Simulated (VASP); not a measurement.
# TiC (Fm-3m) in VASP: a series of runs, part 2 of 2

VASP 6.6.1. The steps go on from the part before.

### Step 6. Relaxation of cell and atoms, r2SCAN

This run uses another cell than the first one, of 10.14 Å³/atom.

File POSCAR:

```
TiC
1.0
    0.0000000000      2.1641813820      2.1641813820
    2.1641813820      0.0000000000      2.1641813820
    2.1641813820      2.1641813820      0.0000000000
Ti C
1 1
Direct
    0.0000000000      0.0000000000      0.0000000000
    0.5000000000      0.5000000000      0.5000000000
```

File INCAR.step1:

```
PREC     = Accurate       # precision mode
ENCUT    = 600            # plane-wave cutoff, eV
ISMEAR   = -1             # smearing method
SIGMA    = 0.15           # smearing width, eV
LREAL    = F              # projectors in reciprocal space
LASPH    = T              # aspherical terms in the spheres
NELM     = 60             # most SCF steps
GGA      = PE             # functional
ALGO     = Normal         # electronic algorithm
EDIFF    = 1E-4           # SCF threshold, eV
LWAVE    = T              # write WAVECAR
LCHARG   = F              # write CHGCAR
```

File INCAR.step2:

```
PREC     = Accurate       # precision mode
ENCUT    = 600            # plane-wave cutoff, eV
EDIFF    = 1E-7           # SCF threshold, eV
ISMEAR   = -1             # smearing method
SIGMA    = 0.15           # smearing width, eV
LREAL    = F              # projectors in reciprocal space
LASPH    = T              # aspherical terms in the spheres
NELM     = 60             # most SCF steps
ALGO     = Normal         # electronic algorithm
ISIF     = 3              # what is computed and relaxed
LWAVE    = F              # write WAVECAR
LCHARG   = F              # write CHGCAR
METAGGA  = R2SCAN         # meta-GGA
LMIXTAU  = T            
IBRION   = 2              # ionic algorithm
NSW      = 80             # ionic steps
EDIFFG   = -0.001         # ionic threshold
ISTART   = 1
```

File KPOINTS:

```
Automatic mesh
0
Gamma
  16 16 16
```

Potentials or basis: VASP PAW PBE potentials, release 64 (Ti_sv, C).

Started as:

```bash
> cat potpaw_PBE.64/Ti_sv/POTCAR potpaw_PBE.64/C/POTCAR > POTCAR
> cp INCAR.step1 INCAR
> mpirun -np 1 vasp_std > vasp.out
> cp INCAR.step2 INCAR
> mpirun -np 1 vasp_std > vasp.out
```

OUTCAR:

```text
PREC = Accurate
   ENCUT = 600
   EDIFF = 1E-7
   ISMEAR = -1
   LREAL = F
   LASPH = T
   NELM = 60
   ISIF = 3
   METAGGA = R2SCAN
   IBRION = 2
   NSW = 80
   EDIFFG = -0.001
   ISTART = 1

 ion  position               nearest neighbor table
   1  0.000  0.000  0.000-   2 2.16   2 2.16   2 2.16   2 2.16   2 2.16   2 2.16
   2  0.500  0.500  0.500-   1 2.16   1 2.16   1 2.16   1 2.16   1 2.16   1 2.16

  LATTYP: Found a face centered cubic cell.
 ALAT       =     4.3283627640

  Lattice vectors:

 A1 = (   0.0000000000,   2.1641813820,   2.1641813820)
 A2 = (   2.1641813820,   0.0000000000,   2.1641813820)
 A3 = (   2.1641813820,   2.1641813820,   0.0000000000)

Analysis of symmetry for initial positions (statically):
=====================================================================
 Subroutine PRICEL returns:
 Original cell was already a primitive cell.

 Routine SETGRP: Setting up the symmetry group for a
 face centered cubic supercell.

 Subroutine GETGRP returns: Found 48 space group operations
 (whereof 48 operations were pure point group operations)
 out of a pool of 48 trial point group operations.

The static configuration has the point symmetry O_h .

Analysis of symmetry for dynamics (positions and initial velocities):
=====================================================================
 Subroutine PRICEL returns:
 Original cell was already a primitive cell.

 Routine SETGRP: Setting up the symmetry group for a
 face centered cubic supercell.

 Subroutine GETGRP returns: Found 48 space group operations
 (whereof 48 operations were pure point group operations)
 out of a pool of 48 trial point group operations.

The dynamic configuration has the point symmetry O_h .

 Subroutine INISYM returns: Found 48 space group operations
 (whereof 48 operations are pure point group operations),
 and found     1 'primitive' translations

----------------------------------------------------------------------------------------

                                     Primitive cell

  volume of cell :      20.2727

  direct lattice vectors                    reciprocal lattice vectors
     0.000000000  2.164181382  2.164181382    -0.231034240  0.231034240  0.231034240
     2.164181382  0.000000000  2.164181382     0.231034240 -0.231034240  0.231034240
     2.164181382  2.164181382  0.000000000     0.231034240  0.231034240 -0.231034240

  length of vectors
     3.060614662  3.060614662  3.060614662     0.400163041  0.400163041  0.400163041

  position of ions in fractional coordinates (direct lattice)
     0.000000000  0.000000000  0.000000000
     0.500000000  0.500000000  0.500000000

  ion indices of the primitive-cell ions
   primitive index   ion index
                 1           1
                 2           2

----------------------------------------------------------------------------------------

[... 49 lines left out ...]
 -0.062500  0.062500  0.000000     12.000000
 [... further k-points ...]
   k-points           NKPTS =    145   k-points in BZ     NKDIM =    145   number of bands    NBANDS=     12
   number of dos      NEDOS =    301   number of ions     NIONS =      2
   total plane-waves  NPLWV =  13824
   dimension x,y,z NGX =    24 NGY =   24 NGZ =   24
   dimension x,y,z NGXF=    48 NGYF=   48 NGZF=   48
   ions per type =               1   1
   NGX,Y,Z   is equivalent  to a cutoff of  13.04, 13.04, 13.04 a.u.
   NGXF,Y,Z  is equivalent  to a cutoff of  26.07, 26.07, 26.07 a.u.
 SYSTEM =  unknown system
   PREC   = accura    normal or accurate (medium, high low for compatibility)
   ISTART =      1    job   : 0-new  1-cont  2-samecut
   ICHARG =      0    charge: 1-file 2-atom 10-const
   ISPIN  =      1    spin polarized calculation?
   LNONCOLLINEAR =      F non collinear calculations
   LSORBIT =      F    spin-orbit coupling
   LASPH  =      T    aspherical Exc in radial PAW
   ENCUT  =  600.0 eV  44.10 Ry    6.64 a.u.   6.11  6.11  6.11*2*pi/ulx,y,z
   NELM   =     60;   NELMIN=  2; NELMDL=  0     # of ELM steps
   EDIFF  = 0.1E-06   stopping-criterion for ELM
   LREAL  =      F    real-space projection
   EDIFFG = -.1E-02   stopping-criterion for IOM
   NSW    =     80    number of steps for IOM
   IBRION =      2    ionic relax: 0-MD 1-quasi-New 2-CG
   NFREE  =      1    steps in history (QN), initial steepest desc. (CG)
   ISIF   =      3    stress and relaxation
   ISYM   =      2    0-nonsym 1-usesym 2-fastsym
   POTIM  = 0.5000    time-step for ionic-motion
   TEBEG  =    0.0;   TEEND  =   0.0 temperature during run
   PSTRESS=    0.0 pullay stress
   NELECT =      16.0000    total number of electrons
   NUPDOWN=      -1.0000    fix difference up-down
   EMIN   =  10.00;   EMAX   =-10.00  energy-range for DOS
   EFERMI =   0.00;   METHOD = LEGACY
   ISMEAR =    -1;   SIGMA  =   0.15  broadening in eV -4-tet -1-fermi 0-gaus
   EFERMI_NEDOS =   21; number of points for ismear=-14 and -15
   IALGO  =     38    algorithm
   IMIX   =      4    mixing-type and parameters
     AMIX     =   0.40;   BMIX     =  1.00
     AMIX_MAG =   1.60;   BMIX_MAG =  1.00
  volume/ion in A,a.u.               =      10.14        68.40
  Fermi-wavevector in a.u.,A,eV,Ry     =   1.512903  2.858973 31.142054  2.288876
  Thomas-Fermi vector in A             =   2.622766
   LORBIT       =      0    0 simple, 1 ext, 2 COOP (PROOUT), +10 PAW based schemes
   METAGGA = R2SCAN    functional components
   LHFCALC =     F    Hartree Fock is set to
   AEXX    =    0.0000 exact exchange contribution
   IVDW    =     0    specifies the selected vdW correction
   LEPSILON=     F    determine dielectric tensor
   LRPA    =     F    only Hartree local field effects (RPA)
 conjugate gradient relaxation of ions
 non-spin polarized calculation
  energy-cutoff  :      600.00
  volume of cell :       20.27
 maximum number of plane-waves:       692
   NGX = 13   NGY = 13   NGZ = 13

--------------------------------------- Ionic step        1  -------------------------------------------

 number of electron      16.0000001 magnetization

 Free energy of the ion-electron system (eV)
  ---------------------------------------------------
  ext. energy  EPLUGINS =         0.00000000
  ---------------------------------------------------
  free energy    TOTEN  =       -24.88043683 eV

  energy without entropy =      -24.85941151  energy(sigma->0) =      -24.86992417

------------------------ aborting loop because EDIFF is reached ----------------------------------------

  FORCE on cell =-STRESS in cart. coord.  units (eV):
  Direction    XX          YY          ZZ          XY          YZ          ZX
  --------------------------------------------------------------------------------------
  -------------------------------------------------------------------------------------
  Total        0.1016436      0.1016436      0.1016436      0.0000000     -0.0000000      0.0000000
  in kB        8.0330362      8.0330362      8.0330362      0.0000000     -0.0000000      0.0000000
  external PRESSURE =       8.0330362 kB  Pullay stress =       0.0000000 kB
[... 275 lines left out ...]
--------------------------------------- Ionic step        9  -------------------------------------------

 number of electron      16.0000000 magnetization

 Free energy of the ion-electron system (eV)
  ---------------------------------------------------
  ext. energy  EPLUGINS =         0.00000000
  ---------------------------------------------------
  free energy    TOTEN  =       -24.88058860 eV

  energy without entropy =      -24.85951397  energy(sigma->0) =      -24.87005128

 E-fermi :   9.4740     XC(G=0): -13.5832

 val. band max:        9.4592084630   @ k =   0.4375   0.3750   0.0000
 cond. band min:       9.4853843113   @ k =   0.1875   0.1875   0.0000
 fundamental gap:      0.0261758483
 Fermi energy:         9.4740493819

 k-point     1 :       0.0000    0.0000    0.0000
  band No.  band energies     occupation
      1     -49.5015      2.00000
      2     -24.4806      2.00000
      3     -24.4806      2.00000
      4     -24.4806      2.00000
      5      -3.7253      2.00000
      6      10.3422      0.00611
      7      10.3422      0.00611
      8      10.3422      0.00611
      9      11.1392      0.00003
     10      11.1392      0.00003
     11      11.1393      0.00003
     12      11.1945      0.00002
[... 331 lines left out ...]
 k-point    24 :      -0.0625    0.0625    0.0000
  band No.  band energies     occupation
      1     -49.4941      2.00000
      2     -24.5287      2.00000
      3     -24.4938      2.00000
      4     -24.4815      2.00000
      5      -3.4870      2.00000
      6       9.2299      1.67172
      7       9.3454      1.40432
      8       9.5176      0.85589
      9      10.4571      0.00284
     10      10.9528      0.00010
     11      11.8322      0.00000
     12      12.3842      0.00000

 [... further k-points ...]
[... 5 lines left out ...]
  --------------------------------------------------------------------------------------
  -------------------------------------------------------------------------------------
  Total       -0.0007533     -0.0007533     -0.0007533      0.0000000      0.0000000     -0.0000000
  in kB       -0.0593507     -0.0593507     -0.0593507      0.0000000      0.0000000     -0.0000000
  external PRESSURE =      -0.0593507 kB  Pullay stress =       0.0000000 kB
[... 17 lines left out ...]
  FREE ENERGIE OF THE ION-ELECTRON SYSTEM (eV)
  ---------------------------------------------------
  free  energy   TOTEN  =       -24.8805885979 eV

  energy  without entropy=      -24.8595139691  energy(sigma->0) =      -24.87005128

 reached required accuracy - stopping structural energy minimisation
```

It took 24 min on 1 thread of Oxide Virtual Turin-like, shared host; peak memory 0.15 GiB.

Results:

```yaml
Free_energy: -24.8806 eV
Relaxed_volume: 10.17 Å³/atom
Relaxed_cell: a = 3.064 Å, b = 3.064 Å, c = 3.064 Å, α = 60.00°, β = 60.00°, γ = 60.00°
Space_group_after_relaxing_to_0.1_Å: Fm-3m (No. 225)
Energy_gained_by_relaxing: 0.1 meV/atom
Ionic_steps: 9
Pressure_after_relaxing: 0.0 GPa
Band_gap_on_the_k_mesh: zero (bands 8 and 9 overlap by 1.32 eV)
```

Step by step:
| step | energy change (eV) | largest force (eV/Å) | pressure (GPa) | volume (Å³) |
| --- | --- | --- | --- | --- |
| 1 | 0.0000 | 0.0000 | 0.80 | 20.27 |
| 2 | 0.0002 | 0.0000 | -1.10 | 20.42 |
| 3 | -0.0002 | 0.0000 | 0.02 | 20.33 |
| 4 | -0.0002 | 0.0000 | 0.02 | 20.34 |
| 5 | -0.0001 | 0.0000 | -0.56 | 20.38 |
| 6 | -0.0002 | 0.0000 | -0.02 | 20.34 |
| 7 | -0.0002 | 0.0000 | 0.02 | 20.33 |
| 8 | -0.0002 | 0.0000 | 0.03 | 20.33 |
| 9 | -0.0002 | 0.0000 | -0.01 | 20.34 |

Final structure:
```
Ti C
1.0
     0.00000    2.16643    2.16643
     2.16643    0.00000    2.16643
     2.16643    2.16643    0.00000
Ti C
1 1
Cartesian
  0.0000 0.0000 0.0000
  2.1664 2.1664 2.1664
```

Levels at points of the mesh, in eV from the Fermi level:
| k point | band 5 | band 6 | band 7 | band 8 | band 9 | band 10 | band 11 | band 12 |
| --- | --- | --- | --- | --- | --- | --- | --- | --- |
| (0.00, 0.00, 0.00) | -13.20 | 0.87 | 0.87 | 0.87 | 1.67 | 1.67 | 1.67 | 1.72 |
| (0.50, 0.00, 0.00) | -9.70 | -6.08 | -3.12 | -3.12 | 3.14 | 3.14 | 4.37 | 8.51 |
| (0.50, 0.50, 0.00) | -10.93 | -3.68 | -1.51 | -0.15 | -0.15 | 2.73 | 3.77 | 3.77 |

Caveat: the PAW data sets were made with another functional, which shifts forces and pressure a little.

### Step 7. The runs side by side

```csv
task,cell,k mesh,cutoff (eV),smearing,gap on the mesh (eV),pressure (GPa),relaxed volume (Å³/atom)
single point,"a = 3.063 Å, angles 60.0°, 2 atoms",8 × 8 × 8,520,gaussian 0.1 eV,none,0.3,-
single point,"a = 3.061 Å, angles 60.0°, 2 atoms",14 × 14 × 14,520,gaussian 0.1 eV,none,0.8,-
single point,"a = 3.061 Å, angles 60.0°, 2 atoms",16 × 16 × 16,520,fermi-dirac 0.15 eV,none,0.8,-
relaxation of cell and atoms,"relaxed from a = 3.063 Å, angles 60.0°, 2 atoms",14 × 14 × 14,600,gaussian 0.1 eV,none,0.0,10.17
relaxation of cell and atoms,"relaxed from a = 3.061 Å, angles 60.0°, 2 atoms",16 × 16 × 16,600,fermi-dirac 0.15 eV,none,0.0,10.17
```

Alike in all rows: level r2SCAN; potentials or basis VASP PAW PBE potentials, release 64 (Ti_sv, C); no spin polarisation.

Caveats: the PAW data sets were made with another functional, which shifts forces and pressure a little.

Absolute energies hang on the potentials; compare differences alone.

The gap in the log of VASP goes by the Fermi energy; the results here count the filled bands.